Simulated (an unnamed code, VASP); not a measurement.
# CdO in VASP and in the unnamed code

INCAR

```
SYSTEM = CdO
  PREC = Accurate
  ENCUT = 600
  EDIFF = 1E-6
  ISMEAR = -1
  SIGMA = 0.05
  LREAL = .False.
  LASPH = .True.
  NELM = 120
  ALGO = Normal
  ISIF = 2
  LWAVE = .False.
  LCHARG = .True.
  GGA = PE
  ALDAC = 0.0
  AGGAC = 0.0
  LELF = .True.
  LVHAR = .True.
  NBANDS = 16
  GGA_COMPAT = .False.
```

The input KPOINTS:

```
Automatic mesh
0
Gamma
  10 10 10
  0 0 0
```

The input POSCAR:

```
CdO
1.0
    0.0000000000      2.3495000000      2.3495000000
    2.3495000000      0.0000000000      2.3495000000
    2.3495000000      2.3495000000      0.0000000000
Cd O
1 1
Direct
    0.0000000000      0.0000000000      0.0000000000
    0.5000000000      0.5000000000      0.5000000000
```

input.yaml

```yaml
crystal:
  lattice:
    - [0.0, 2.3495, 2.3495]
    - [2.3495, 0.0, 2.3495]
    - [2.3495, 2.3495, 0.0]
  atoms:
    - { symbol: Cd, position: [0.0, 0.0, 0.0] }
    - { symbol: O, position: [0.5, 0.5, 0.5] }
hamiltonian:
  xc: { exchange: pbe, correlation: none }
  pseudopotentials: { kind: paw }
kpoints:
  mp_grid: { grid: [10, 10, 10] }
  band_path:
    path:
      - [[0.0, 0.0, 0.0], [0.5, 0.0, 0.5], [0.5, 0.25, 0.75], [0.375, 0.375, 0.75], [0.0, 0.0, 0.0], [0.5, 0.5, 0.5], [0.625, 0.25, 0.625], [0.5, 0.25, 0.75], [0.5, 0.5, 0.5], [0.375, 0.375, 0.75]]
      - [[0.625, 0.25, 0.625], [0.5, 0.0, 0.5]]
    npoints: 14
scf:
  occupations: { method: fermi_dirac, width: 0.05 }
  n_extra_bands: 6
output:
  forces: true
  stress: true
  eigenvalues: true
  fatbands: false
```

Alike in both runs: functional PBE exchange alone; k mesh 10 × 10 × 10; occupations fermi-dirac, width 0.05 eV; no spin polarisation.

|  | VASP | unnamed code |
| --- | --- | --- |
| version | VASP 6.6.1 | unnamed code |
| potentials or method | VASP PAW PBE potentials, release 64 (Cd, O) | unnamed-code PAW |
| plane-wave cutoff (eV) | 600 | 420 |
| valence electrons in the cell | 18 | 26 |
| task | single point | band structure |

```tsv
	VASP	unnamed code	unnamed code less VASP
gap on the k mesh at the Fermi level (eV)	none	none	-
pressure (GPa)	25.3	24.0	-1.30
```

VASP's potentials were made for PBE, not for PBE exchange alone. A gap of «none» marks a metal or a gap that the smearing closes. VASP's potentials hold 18 valence electrons a cell and the unnamed code's 26, so a difference there can come from the potentials and not from the codes.

How long it took:

- unnamed code: 1.8 s of wall time on 2 threads of an Arm Neoverse V1, started by `dft run input.yaml --threads 2 --pin off --max-ram 5120MiB --backend cpu --events-out ev --progress --plain --runs-dir out`.

Each run was timed once on a host shared with other jobs, which can slow it. A time includes anything else that the run computed. The unnamed code was a development build. These times show the scale of the cost.
